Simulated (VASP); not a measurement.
Zn:

```
Zn
1.0
     2.26817   -1.30849    0.00000
     2.26817    1.30849    0.00000
    -1.59172    0.00000    7.30041
Zn
3
Direct
  0.77802 0.77802 0.33450
  0.22198 0.22198 0.66550
  0.00000 0.00000 0.00000
```

Base run:

* Program: VASP 6.6.1
* Functional: PBE
* Potentials or basis: VASP PAW PBE potentials, release 64 (Zn)
* Cutoff: 520 eV
* k mesh: 12 × 12 × 4
* Occupations: fermi-dirac, width 0.05 eV
* Spin: no spin polarisation

Its results: band gap on the k mesh zero (bands 18 and 19 overlap by 4.34 eV); pressure 4.4 GPa; largest force 0.017 eV/Å.

Problem. The run is repeated on the same cell with these changes: functional from PBE to LDA; potentials or basis from VASP PAW PBE potentials, release 64 (Zn) to VASP PAW LDA potentials, release 64 (Zn). What comes out?

Solution. Band gap on the k mesh zero (bands 18 and 19 overlap by 4.37 eV); pressure -4.8 GPa; largest force 0.009 eV/Å.

Caveats: the cell stands under pressure (at least some runs); the stress differs along the axes, from -8 to -0 GPa (at least some runs).

Wall times with 3 atoms in the input: PBE single point, 66 s on one MPI rank of AMD EPYC 9R45 (Zen 5); LDA single point, 1.7 min on one MPI rank of Intel Xeon Platinum 8488C (Sapphire Rapids). The times give a sense of scale, and aren't a controlled comparison. The hosts were shared with other jobs.
